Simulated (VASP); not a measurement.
# Li5C (P1) in VASP: single point with PBE

Aim: the single point of Li5C with PBE.

Everything below comes from runs of VASP 6.6.1. Logs are shortened: lines on timing, memory, paths and dates and some standing lists are left out, and cuts for length are marked.

### 1 The cell of the first run

The typed cell holds 12 atoms: a = 2.643 Å, b = 5.454 Å, c = 13.076 Å, α = 90.13°, β = 90.73°, γ = 90.03°.

### 2 Single point, PBE

INCAR reads:

```
PREC     = Accurate       # precision mode
ENCUT    = 520            # plane-wave cutoff, eV
EDIFF    = 1E-6           # SCF threshold, eV
ISMEAR   = 0              # smearing method
SIGMA    = 0.2            # smearing width, eV
LREAL    = F              # projectors in reciprocal space
LASPH    = T              # aspherical terms in the spheres
NELM     = 100            # most SCF steps
ALGO     = Normal         # electronic algorithm
ISIF     = 2              # what is computed and relaxed
LWAVE    = F              # write WAVECAR
LCHARG   = F              # write CHGCAR
GGA      = PE             # functional
NBANDS   = 31             # bands
```

KPOINTS reads:

```
Automatic mesh
0
Gamma
  8 4 2
```

POSCAR reads:

```
Li5C
1.0
    2.6431279240     -0.0018121685     -0.0191897741
    0.0009844538      5.4544044764     -0.0035418720
   -0.0725625475     -0.0217822976     13.0752985000
Li C
10 2
Direct
    0.5044186539      0.1558534997      0.1045898874
    1.0039142440      0.6620687344      0.1029874614
    1.0036540818     -0.0621373106      0.3116490754
    0.5029732834      0.4365421798      0.3019854006
    0.5048609926      0.1498883515      0.4999502134
    1.0055280410      0.6383378960      0.5000175808
    0.9989871411     -0.0613943189      0.6883673107
    0.4988399243      0.4364926453      0.6979887954
    0.4910711101      0.1587323078      0.8968433862
    0.9907314222      0.6648603654      0.8956176266
    0.4974398559      0.8536560971     -0.0001632070
   -0.0024187505     -0.0329004476      0.0001664690
```

Potentials or basis: VASP PAW PBE potentials, release 64 (Li_sv, C).

Launch:

```
$ cat potpaw_PBE.64/Li_sv/POTCAR potpaw_PBE.64/C/POTCAR > POTCAR
$ mpirun -np 1 vasp_std > vasp.out
```

OUTCAR:

```text
PREC = Accurate
   ENCUT = 520
   EDIFF = 1E-6
   ISMEAR = 0
   LREAL = F
   LASPH = T
   NELM = 100
   ISIF = 2
   GGA = PE

 ion  position               nearest neighbor table
   1  0.504  0.156  0.105-  11 2.14  12 2.16  12 2.16
   2  0.004  0.662  0.103-  12 2.14  11 2.16  11 2.16
   3  0.004  0.938  0.312-
   4  0.503  0.437  0.302-
   5  0.505  0.150  0.500-
   6  0.006  0.638  0.500-
   7  0.999  0.939  0.688-
   8  0.499  0.436  0.698-
   9  0.491  0.159  0.897-  11 2.14  12 2.16  12 2.16
  10  0.991  0.665  0.896-  12 2.14  11 2.16  11 2.16
  11  0.497  0.854  1.000-  12 1.46  12 1.46   1 2.14   9 2.14  10 2.16  10 2.16   2 2.16   2 2.16

  12  0.998  0.967  0.000-  11 1.46  11 1.46  10 2.14   2 2.14   1 2.16   1 2.16   9 2.16   9 2.16

  LATTYP: Found a triclinic cell.
 ALAT       =    14.0408154708
 B/A-ratio  =     0.1882510465
 C/A-ratio  =     0.3884678726
 COS(alpha) =     0.0005003993
 COS(beta)  =     0.0023453960
 COS(gamma) =     0.3645745009

  Lattice vectors:

 A1 = (  -5.2136933005,   0.0254066346, -13.0369189518)
 A2 = (  -2.6431279240,   0.0018121685,   0.0191897741)
 A3 = (   0.0009844538,   5.4544044764,  -0.0035418720)

Analysis of symmetry for initial positions (statically):
=====================================================================
 Subroutine PRICEL returns:
 Original cell was already a primitive cell.

 Routine SETGRP: Setting up the symmetry group for a
 triclinic supercell.

 Subroutine GETGRP returns: Found  1 space group operations
 (whereof  1 operations were pure point group operations)
 out of a pool of  2 trial point group operations.

The static configuration has the point symmetry C_1 .

Analysis of symmetry for dynamics (positions and initial velocities):
=====================================================================
 Subroutine PRICEL returns:
 Original cell was already a primitive cell.

 Routine SETGRP: Setting up the symmetry group for a
 triclinic supercell.

 Subroutine GETGRP returns: Found  1 space group operations
 (whereof  1 operations were pure point group operations)
 out of a pool of  2 trial point group operations.

The dynamic configuration has the point symmetry C_1 .

 Subroutine INISYM returns: Found  1 space group operations
 (whereof  1 operations are pure point group operations),
 and found     1 'primitive' translations

----------------------------------------------------------------------------------------

                                     Primitive cell

  volume of cell :     188.4947

  direct lattice vectors                    reciprocal lattice vectors
     2.643127924 -0.001812169 -0.019189774     0.378354812 -0.000066925  0.002099603
     0.000984454  5.454404476 -0.003541872     0.000127922  0.183338248  0.000306135
    -0.072562548 -0.021782298 13.075298500     0.000555322  0.000049565  0.076483254

  length of vectors
     2.643198206  5.454405715 13.075517988     0.378360644  0.183338548  0.076485286

  position of ions in fractional coordinates (direct lattice)
     0.504418654  0.155853500  0.104589887
     0.003914244  0.662068734  0.102987461
     0.003654082  0.937862689  0.311649075
     0.502973283  0.436542180  0.301985401
     0.504860993  0.149888352  0.499950213
     0.005528041  0.638337896  0.500017581
     0.998987141  0.938605681  0.688367311
     0.498839924  0.436492645  0.697988795
     0.491071110  0.158732308  0.896843386
     0.990731422  0.664860365  0.895617627
     0.497439856  0.853656097  0.999836793
     0.997581250  0.967099552  0.000166469

  ion indices of the primitive-cell ions
   primitive index   ion index
                 1           1
                 2           2
                 3           3
                 4           4
                 5           5
                 6           6
                 7           7
                 8           8
                 9           9
                10          10
                11          11
                12          12

----------------------------------------------------------------------------------------

 KPOINTS: Automatic mesh

Automatic generation of k-mesh.
 Grid dimensions read from file:
 generate k-points for:    8    4    2

 Generating k-lattice:

  Cartesian coordinates                     Fractional coordinates (reciprocal lattice)
     0.047294352 -0.000008366  0.000262450     0.125000000  0.000000000 -0.000000000
     0.000031981  0.045834562  0.000076534    -0.000000000  0.250000000 -0.000000000
     0.000277661  0.000024782  0.038241627     0.000000000 -0.000000000  0.500000000

  Length of vectors
     0.047295080  0.045834637  0.038242643

  Shift w.r.t. Gamma in fractional coordinates (k-lattice)
     0.000000000  0.000000000  0.000000000

 Subroutine IBZKPT returns following result:
 ===========================================

 Found     36 irreducible k-points:

 Following reciprocal coordinates:
            Coordinates               Weight
  0.000000  0.000000  0.000000      1.000000
  0.125000 -0.000000 -0.000000      2.000000
  0.250000 -0.000000 -0.000000      2.000000
  0.375000 -0.000000  0.000000      2.000000
  0.500000 -0.000000 -0.000000      1.000000
 -0.000000  0.250000  0.000000      2.000000
[... 16 lines left out ...]
  0.500000 -0.000000  0.500000      1.000000
  0.000000  0.250000  0.500000      2.000000
 [... further k-points ...]
   k-points           NKPTS =     36   k-points in BZ     NKDIM =     36   number of bands    NBANDS=     31
   number of dos      NEDOS =    301   number of ions     NIONS =     12
   total plane-waves  NPLWV =  82320
   dimension x,y,z NGX =    20 NGY =   42 NGZ =   98
   dimension x,y,z NGXF=    40 NGYF=   84 NGZF=  196
   ions per type =              10   2
   NGX,Y,Z   is equivalent  to a cutoff of  12.58, 12.80, 12.46 a.u.
   NGXF,Y,Z  is equivalent  to a cutoff of  25.16, 25.60, 24.92 a.u.
 SYSTEM =  unknown system
   PREC   = accura    normal or accurate (medium, high low for compatibility)
   ISTART =      0    job   : 0-new  1-cont  2-samecut
   ICHARG =      2    charge: 1-file 2-atom 10-const
   ISPIN  =      1    spin polarized calculation?
   LNONCOLLINEAR =      F non collinear calculations
   LSORBIT =      F    spin-orbit coupling
   LASPH  =      T    aspherical Exc in radial PAW
   ENCUT  =  520.0 eV  38.22 Ry    6.18 a.u.   4.91 10.14 24.31*2*pi/ulx,y,z
   NELM   =    100;   NELMIN=  2; NELMDL= -5     # of ELM steps
   EDIFF  = 0.1E-05   stopping-criterion for ELM
   LREAL  =      F    real-space projection
   EDIFFG = 0.1E-04   stopping-criterion for IOM
   NSW    =      0    number of steps for IOM
   IBRION =     -1    ionic relax: 0-MD 1-quasi-New 2-CG
   NFREE  =      0    steps in history (QN), initial steepest desc. (CG)
   ISIF   =      2    stress and relaxation
   ISYM   =      2    0-nonsym 1-usesym 2-fastsym
   POTIM  = 0.5000    time-step for ionic-motion
   TEBEG  =    0.0;   TEEND  =   0.0 temperature during run
   PSTRESS=    0.0 pullay stress
   NELECT =      38.0000    total number of electrons
   NUPDOWN=      -1.0000    fix difference up-down
   EMIN   =  10.00;   EMAX   =-10.00  energy-range for DOS
   EFERMI =   0.00;   METHOD = LEGACY
   ISMEAR =     0;   SIGMA  =   0.20  broadening in eV -4-tet -1-fermi 0-gaus
   EFERMI_NEDOS =   21; number of points for ismear=-14 and -15
   IALGO  =     38    algorithm
   IMIX   =      4    mixing-type and parameters
     AMIX     =   0.40;   BMIX     =  1.00
     AMIX_MAG =   1.60;   BMIX_MAG =  1.00
  volume/ion in A,a.u.               =      15.71       106.00
  Fermi-wavevector in a.u.,A,eV,Ry     =   0.959923  1.813991 12.537112  0.921452
  Thomas-Fermi vector in A             =   2.089162
   LORBIT       =      0    0 simple, 1 ext, 2 COOP (PROOUT), +10 PAW based schemes
   GGA     = PE    functional components
   LHFCALC =     F    Hartree Fock is set to
   AEXX    =    0.0000 exact exchange contribution
   IVDW    =     0    specifies the selected vdW correction
   LEPSILON=     F    determine dielectric tensor
   LRPA    =     F    only Hartree local field effects (RPA)
 non-spin polarized calculation
 Gauss-broadening in eV      SIGMA  =   0.20
  energy-cutoff  :      520.00
  volume of cell :      188.49
 maximum number of plane-waves:      5124
   NGX =  9   NGY = 21   NGZ = 49

 number of electron      37.9999969 magnetization

 Free energy of the ion-electron system (eV)
  ---------------------------------------------------
  ext. energy  EPLUGINS =         0.00000000
  ---------------------------------------------------
  free energy    TOTEN  =       -37.01862731 eV

  energy without entropy =      -36.95599512  energy(sigma->0) =      -36.98731121

 E-fermi :   1.5131     XC(G=0):  -7.6939

 val. band max:        1.5063011756   @ k =   0.0000   0.0000   0.0000
 cond. band min:       1.5156675141   @ k =   0.1250   0.2500   0.5000
 fundamental gap:      0.0093663385
 Fermi energy:         1.5130925538

 k-point     1 :       0.0000    0.0000    0.0000
  band No.  band energies     occupation
      1     -44.9752      2.00000
      2     -44.9733      2.00000
      3     -44.9119      2.00000
      4     -44.8933      2.00000
      5     -44.8920      2.00000
      6     -44.8855      2.00000
[... 23 lines left out ...]
     30       6.4538      0.00000
     31       6.5889      0.00000

 k-point     2 :       0.1250   -0.0000   -0.0000
  band No.  band energies     occupation
      1     -44.9710      2.00000
      2     -44.9691      2.00000
      3     -44.9075      2.00000
      4     -44.8893      2.00000
      5     -44.8880      2.00000
      6     -44.8815      2.00000
[... 23 lines left out ...]
     30       6.4731      0.00000
     31       6.8512      0.00000

 k-point     3 :       0.2500   -0.0000   -0.0000
  band No.  band energies     occupation
      1     -44.9606      2.00000
      2     -44.9588      2.00000
      3     -44.8966      2.00000
      4     -44.8796      2.00000
      5     -44.8784      2.00000
      6     -44.8720      2.00000
[... 23 lines left out ...]
     30       6.9999      0.00000
     31       7.2817      0.00000

 k-point     4 :       0.3750   -0.0000    0.0000
  band No.  band energies     occupation
      1     -44.9503      2.00000
      2     -44.9484      2.00000
      3     -44.8856      2.00000
      4     -44.8701      2.00000
      5     -44.8688      2.00000
      6     -44.8625      2.00000
[... 635 lines left out ...]
     30       6.8771      0.00000
     31       7.4554      0.00000

 k-point    23 :       0.5000   -0.0000    0.5000
  band No.  band energies     occupation
      1     -44.9460      2.00000
      2     -44.9441      2.00000
      3     -44.8809      2.00000
      4     -44.8662      2.00000
      5     -44.8648      2.00000
      6     -44.8585      2.00000
[... 23 lines left out ...]
     30       6.4849      0.00000
     31       6.7771      0.00000

 k-point    24 :       0.0000    0.2500    0.5000
  band No.  band energies     occupation
      1     -44.9749      2.00000
      2     -44.9730      2.00000
      3     -44.9112      2.00000
      4     -44.8937      2.00000
      5     -44.8925      2.00000
      6     -44.8860      2.00000
[... 23 lines left out ...]
     30       6.5481      0.00000
     31       6.7896      0.00000

 [... further k-points ...]

------------------------ aborting loop because EDIFF is reached ----------------------------------------

  FORCE on cell =-STRESS in cart. coord.  units (eV):
  Direction    XX          YY          ZZ          XY          YZ          ZX
  --------------------------------------------------------------------------------------
  -------------------------------------------------------------------------------------
  Total       -0.0598093      0.0979427     -0.0160692      0.0049638      0.0169301      0.0051683
  in kB       -0.5083698      0.8324982     -0.1365860      0.0421915      0.1439033      0.0439296
  external PRESSURE =       0.0625141 kB  Pullay stress =       0.0000000 kB

 VOLUME and BASIS-vectors are now :
 -----------------------------------------------------------------------------
  energy-cutoff  :      520.00
  volume of cell :      188.49
      direct lattice vectors                 reciprocal lattice vectors
     2.643127924 -0.001812169 -0.019189774     0.378354812 -0.000066925  0.002099603
     0.000984454  5.454404476 -0.003541872     0.000127922  0.183338248  0.000306135
    -0.072562548 -0.021782298 13.075298500     0.000555322  0.000049565  0.076483254

 POSITION                                       TOTAL-FORCE (eV/Angst)
 -----------------------------------------------------------------------------------
      1.32581      0.84690      1.35731         0.000498      0.002256      0.004835
      0.00352      3.60894      1.34417         0.000262     -0.005668      0.007868
     -0.01203      5.10869      4.07151        -0.000392     -0.000533     -0.003702
      1.30794      2.37359      3.93735         0.000003      0.003120      0.000815
      1.29828      0.80575      6.52678         0.000278     -0.002024      0.000227
     -0.02104      3.47085      6.53551        -0.000154     -0.000449      0.000215
      2.59143      5.10273      8.97811         0.000270     -0.001314      0.004357
      1.26828      2.36470      9.11529         0.000255      0.004753     -0.001409
      1.23304      0.84536     11.71651        -0.000576      0.002049     -0.005343
      2.55430      3.60511     11.68910        -0.000465     -0.006071     -0.007687
      1.24309      4.63351     13.06060         0.000325     -0.026915     -0.000490
      2.63767      5.27314     -0.02039        -0.000304      0.030797      0.000314
 -----------------------------------------------------------------------------------
    total drift:                                0.001936      0.000431     -0.000415

  FREE ENERGIE OF THE ION-ELECTRON SYSTEM (eV)
  ---------------------------------------------------
  free  energy   TOTEN  =       -37.0186273104 eV

  energy  without entropy=      -36.9559951151  energy(sigma->0) =      -36.98731121
```

Wall time 3.3 min (1 thread of Intel Xeon Platinum 8488C (Sapphire Rapids), shared host); peak memory 0.35 GiB.

Results:

- Free energy: -37.0186 eV
- Largest force: 0.031 eV/Å
- Band gap on the k mesh: zero (bands 19 and 20 overlap by 2.27 eV)

Forces in eV/Å, atoms in the order of the input:
```
Li   0.000  0.002  0.005
Li   0.000 -0.006  0.008
Li   0.000 -0.001 -0.004
Li   0.000  0.003  0.001
Li   0.000 -0.002  0.000
Li   0.000  0.000  0.000
Li   0.000 -0.001  0.004
Li   0.000  0.005 -0.001
Li  -0.001  0.002 -0.005
Li   0.000 -0.006 -0.008
C    0.000 -0.027  0.000
C    0.000  0.031  0.000
```

Levels at points of the mesh, in eV from the Fermi level:
```csv
k point,band 17,band 18,band 19,band 20,band 21,band 22
"(0.00, 0.00, 0.00)",-2.51,-1.37,-1.00,-0.29,-0.01,0.16
"(0.50, 0.00, 0.00)",0.32,0.36,1.08,1.12,1.97,2.09
"(0.00, 0.50, 0.00)",-2.08,-1.78,-1.43,-1.11,-0.25,0.51
"(0.50, 0.50, 0.00)",0.56,0.58,1.17,1.24,1.73,1.80
"(0.00, 0.00, 0.50)",-1.95,-1.92,-0.77,-0.29,0.00,0.15
"(0.50, 0.00, 0.50)",0.35,0.37,1.02,1.03,2.08,2.24
"(0.00, 0.50, 0.50)",-2.14,-1.99,-1.25,-0.69,-0.55,0.08
"(0.50, 0.50, 0.50)",0.58,0.60,1.14,1.16,1.75,1.84
```

Caveat: the cutoff is under 1.25 times the usual one of these potentials, so pressure, stress and relaxed cells hold a basis-set (Pulay) error.
